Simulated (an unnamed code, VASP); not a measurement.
Pt: VASP beside the unnamed code

POSCAR

```
Pt
1.0
   -1.5703580750      1.5703580750      1.5842200000
    1.5703580750     -1.5703580750      1.5842200000
    1.5980819250      1.5980819250     -1.5842200000
Pt
1
Direct
    0.0000000000      0.0000000000      0.0000000000
```

INCAR.step1

```
SYSTEM = Pt
  PREC = Accurate
  ENCUT = 520
  ISMEAR = 0
  SIGMA = 0.15
  LREAL = .False.
  LASPH = .True.
  NELM = 100
  NBANDS = 11
  GGA = PE
  ALGO = Normal
  EDIFF = 1E-4
  LWAVE = .True.
  LCHARG = .False.
```

Contents of INCAR.step2:

```
SYSTEM = Pt
  PREC = Accurate
  ENCUT = 520
  EDIFF = 1E-6
  ISMEAR = 0
  SIGMA = 0.15
  LREAL = .False.
  LASPH = .True.
  NELM = 100
  ALGO = Normal
  ISIF = 2
  LWAVE = .False.
  LCHARG = .False.
  METAGGA = R2SCAN
  LMIXTAU = .True.
  NBANDS = 11
  ISTART = 1
```

KPOINTS

```
Automatic mesh
0
Gamma
  22 22 22
  0 0 0
```

Input for the unnamed code:

```yaml
crystal:
  lattice:
    - [-1.570358075, 1.570358075, 1.58422]
    - [1.570358075, -1.570358075, 1.58422]
    - [1.598081925, 1.598081925, -1.58422]
  atoms:
    - { symbol: Pt, position: [0.0, 0.0, 0.0] }
basis:
  ecutwfc: 500
kpoints:
  mp_grid: { grid: [22, 22, 22] }
hamiltonian:
  xc: r2scan
scf:
  occupations: { method: gaussian, width: 0.15 }
output:
  forces: true
  stress: true
  eigenvalues: true
```

Change from the starting cell: strain +0.0175 x Voigt [0, 0, 0, 0, 0, 1], atoms carried along.

Alike in both runs: task single point; functional r2SCAN; k mesh 22 × 22 × 22; occupations gaussian, width 0.15 eV; no spin polarisation.

```csv
,VASP,unnamed code
version,VASP 6.6.1,unnamed code
potentials or method,"VASP PAW PBE potentials, release 64 (Pt)","scalar-relativistic, plane waves, PAW"
plane-wave cutoff (eV),520,500
valence electrons in the cell,10,18
```

```csv
,VASP,unnamed code,unnamed code less VASP
gap on the k mesh at the Fermi level (eV),none,none,-
pressure (GPa),-5.9,-6.4,-0.53
"traceless stress, the component that is largest in VASP (GPa)",-2.50,-2.47,+0.027
```

VASP's potentials were made for PBE, not for r2SCAN. A gap of «none» marks a metal or a gap that the smearing closes. VASP's potentials hold 10 valence electrons a cell and the unnamed code's 18, so a difference there can come from the potentials and not from the codes.

Spin-orbit coupling is off throughout.

Cost of the runs:

|  | VASP | unnamed code |
| --- | --- | --- |
| wall time | not given | 29 s |
| run on | 1 core | 1 thread |
| processor | virtual AMD Turin | Arm Neoverse V2 |
| launch command | `mpirun -np 1 vasp_std > vasp.out` | `dft run input.yaml --threads 1 --pin off --max-ram 2560MiB --backend cpu --events-out ev --progress --plain --runs-dir out` |

Each time is that of a single run on a shared host, so it is rough. A run may also have computed things that aren't shown. The unnamed code was a development build.
